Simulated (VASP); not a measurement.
Set up this calculation in VASP 6.6.1, as the native input.

| Item | Value |
| --- | --- |
| Task | single point |
| Functional | r2SCAN |
| Potentials or basis | VASP PAW PBE potentials, release 64 (Ag) |
| Cutoff | 550 eV |
| k mesh | 8 × 8 × 8 |
| Occupations | methfessel-paxton, width 0.005 eV |
| Spin | no spin polarisation |
| Dipole correction | no |
| Further INCAR settings | ALGO = Normal; EDIFF = 1e-06; NBANDS = 12 |

Ag:

```xyz
1
Lattice="0.0000 2.0136 2.0136 2.0136 0.0000 2.0136 2.0136 2.0136 0.0000" Properties=species:S:1:pos:R:3 pbc="T T T"
Ag    0.0000    0.0000    0.0000
```

These files were run (other wordings do the same):

POSCAR

```
Ag
1.0
    0.0000000000      2.0136085800      2.0136085800
    2.0136085800      0.0000000000      2.0136085800
    2.0136085800      2.0136085800      0.0000000000
Ag
1
Direct
    0.0000000000      0.0000000000      0.0000000000
```

INCAR.step1

```
PREC     = Accurate       # precision mode
ENCUT    = 550            # plane-wave cutoff, eV
ISMEAR   = 1              # smearing method
SIGMA    = 0.005          # smearing width, eV
LREAL    = False          # projectors in reciprocal space
LASPH    = True           # aspherical terms in the spheres
NELM     = 120            # most SCF steps
NBANDS   = 12             # bands
GGA      = PE             # functional
ALGO     = Normal         # electronic algorithm
EDIFF    = 1E-5           # SCF threshold, eV
LWAVE    = True           # write WAVECAR
LCHARG   = False          # write CHGCAR
GGA_COMPAT= False
```

INCAR.step2

```
PREC     = Accurate       # precision mode
ENCUT    = 550            # plane-wave cutoff, eV
EDIFF    = 1E-6           # SCF threshold, eV
ISMEAR   = 1              # smearing method
SIGMA    = 0.005          # smearing width, eV
LREAL    = False          # projectors in reciprocal space
LASPH    = True           # aspherical terms in the spheres
NELM     = 120            # most SCF steps
ALGO     = Normal         # electronic algorithm
ISIF     = 2              # what is computed and relaxed
LWAVE    = False          # write WAVECAR
LCHARG   = False          # write CHGCAR
METAGGA  = R2SCAN         # meta-GGA
LMIXTAU  = True         
NBANDS   = 12             # bands
ISTART   = 1            
GGA_COMPAT= False
```

KPOINTS

```
regular mesh
0
Gamma
  8 8 8
```

Potentials or basis: VASP PAW PBE potentials, release 64 (Ag).

Launch:

```bash
$ cat potpaw_PBE.64/Ag/POTCAR > POTCAR
$ cp INCAR.step1 INCAR
$ mpirun -np 1 vasp_std > vasp.out
$ cp INCAR.step2 INCAR
$ mpirun -np 1 vasp_std > vasp.out
```

Results of the run:

The pressure is 7.8 GPa and the band gap on the k mesh is zero (an odd number of electrons rules out a gap without spin polarisation).

Caveat: the cell stands under pressure; the PAW data sets were made with another functional, which shifts forces and pressure a little.

It took 19 s on 1 thread of Intel Xeon 8481C, on a shared host, peak memory 0.15 GiB.
